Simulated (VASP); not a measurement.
Here is a VASP 6.6.1 calculation.

The input INCAR:

```
SYSTEM = Zn2SeS
ALGO = Normal
EDIFF = 1E-6
ENCUT = 400
GGA = PS
GGA_COMPAT = .FALSE.
ISIF = 2
ISMEAR = 1
LASPH = .TRUE.
LCHARG = .FALSE.
LREAL = .FALSE.
LWAVE = .FALSE.
NBANDS = 46
NELM = 120
PREC = Accurate
SIGMA = 0.05
```

The input KPOINTS:

```
k-points
0
G
  4 3 2
  0 0 0
```

The input POSCAR:

```
Zn2SeS
1.0
    2.6781340000     -2.6781340000      0.0000000000
    0.0000000000      0.0000000000      5.3562680000
   -5.5987350000     -5.5987350000      0.0000000000
Zn S Se
4 2 2
Direct
    0.9935940000      0.9902500000      0.0213080000
    0.0244750000      0.9913660000      0.5233470000
    0.5049410000      0.4799610000      0.7603320000
    0.4985350000      0.4820580000      0.2643710000
    0.0216910000      0.2592980000      0.7644070000
    0.4904690000      0.7568200000      0.5170660000
    0.0263950000      0.2385830000      0.2562580000
    0.5023130000      0.7516490000      0.9968420000
```

Potentials or basis: VASP PAW PBE potentials, release 64 (Zn, S, Se).

Launch:

```console
$ cat potpaw_PBE.64/Zn/POTCAR potpaw_PBE.64/S/POTCAR potpaw_PBE.64/Se/POTCAR > POTCAR
$ mpirun -np 1 vasp_std > vasp.out
```

Predict the largest force.

2.118 eV/Å.

Estimate the band gap on the k mesh.

1.71 eV.

Predict the pressure.

4.6 GPa.

Stress tensor (GPa, compression positive):
```
 4.43 -5.60 -0.33
-5.60  4.80 -2.33
-0.33 -2.33  4.72
```

Caveat: the cell stands under pressure; the PAW data sets were made with another functional, which shifts forces and pressure a little.

Run time: the PBEsol single point behind this (8 atoms in its input) needed 91 s (wall time) on one MPI rank of Intel Xeon 8481C. The host was shared with other jobs, which can slow a run.
